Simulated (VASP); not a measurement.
WSe2: single point with PBE

The system is WSe2.

```
W Se
1.0
     3.32069    0.00000    0.00000
    -1.66035    2.87581    0.00000
     0.00000    0.00000   15.25733
W Se
2 4
Cartesian
  0.1215 2.0387 3.8143
  1.6603 0.9586 11.4430
  0.0000 1.9172 9.7650
  1.5189 0.8172 2.1363
  0.0000 1.9172 13.1210
  1.5189 0.8172 5.4923
```

This cell differs from its parent crystal: atoms displaced along a vibrational mode.

```json
{
  "Program": "VASP 6.6.1",
  "Task": "single point",
  "Functional": "PBE",
  "Potentials or basis": "VASP PAW PBE potentials, release 64 (W_sv, Se)",
  "Cutoff": "520 eV",
  "k mesh": "12 × 12 × 2",
  "Occupations": "gaussian, width 0.05 eV",
  "Spin": "no spin polarisation"
}
```

* Pressure: 2.9 GPa
* Largest force: 5.476 eV/Å
* Band gap on the k mesh: 0.74 eV

Forces on the atoms (eV/Å):
```
W   -3.508 -4.205  0.000
W    0.001  0.000  0.000
Se  -0.001  0.000 -0.049
Se   1.754  2.103 -1.325
Se  -0.001  0.000  0.049
Se   1.754  2.103  1.325
```

Stress tensor (GPa, compression positive):
```
-0.28 -2.24  0.00
-2.24  3.88  0.00
 0.00  0.00  5.04
```

Levels at points of the mesh, in eV from the valence-band top:
| k point | band 22 | band 23 | band 24 | band 25 | band 26 | band 27 | band 28 | band 29 | band 30 | band 31 |
| --- | --- | --- | --- | --- | --- | --- | --- | --- | --- | --- |
| (0.00, 0.00, 0.00) | -1.71 | -1.71 | -1.06 | -0.61 | 0.00 | 0.74 | 1.53 | 2.20 | 2.43 | 2.43 |
| (0.50, 0.00, 0.00) | -1.94 | -1.71 | -1.45 | -1.42 | -0.75 | 1.87 | 1.94 | 2.13 | 2.18 | 2.32 |
| (0.00, 0.50, 0.00) | -2.59 | -2.48 | -1.45 | -1.42 | -0.52 | 1.61 | 1.87 | 2.22 | 2.29 | 2.32 |
| (0.50, 0.50, 0.00) | -2.58 | -2.37 | -1.45 | -1.42 | -0.08 | 1.60 | 1.65 | 1.87 | 2.23 | 2.37 |
| (0.00, 0.00, 0.50) | -1.71 | -1.71 | -0.84 | -0.73 | 0.00 | 0.74 | 1.53 | 2.20 | 2.43 | 2.43 |
| (0.50, 0.00, 0.50) | -1.95 | -1.71 | -1.45 | -1.42 | -0.75 | 1.87 | 1.94 | 2.13 | 2.25 | 2.26 |
| (0.00, 0.50, 0.50) | -2.60 | -2.47 | -1.45 | -1.42 | -0.52 | 1.61 | 1.87 | 2.24 | 2.30 | 2.30 |
| (0.50, 0.50, 0.50) | -2.58 | -2.37 | -1.45 | -1.42 | -0.08 | 1.60 | 1.65 | 1.87 | 2.24 | 2.36 |

Wall time 14 min on 1 thread of Intel(R) Xeon(R) Platinum 8488C (Sapphire Rapids), on a shared host, peak memory 0.71 GiB.

Caveat: the cell differs from its parent crystal (atoms displaced along a vibrational mode); the stress differs along the axes, from -0 to 5 GPa; spin-orbit coupling is left out, which moves the levels of the heavy elements; this functional lacks dispersion, which binds layers or chains, so the pressure and a relaxed spacing across them are unreliable; forces of over 1 eV/Å act on the atoms, so gaps and moduli don't describe the material at rest. A k mesh can miss the band edges.
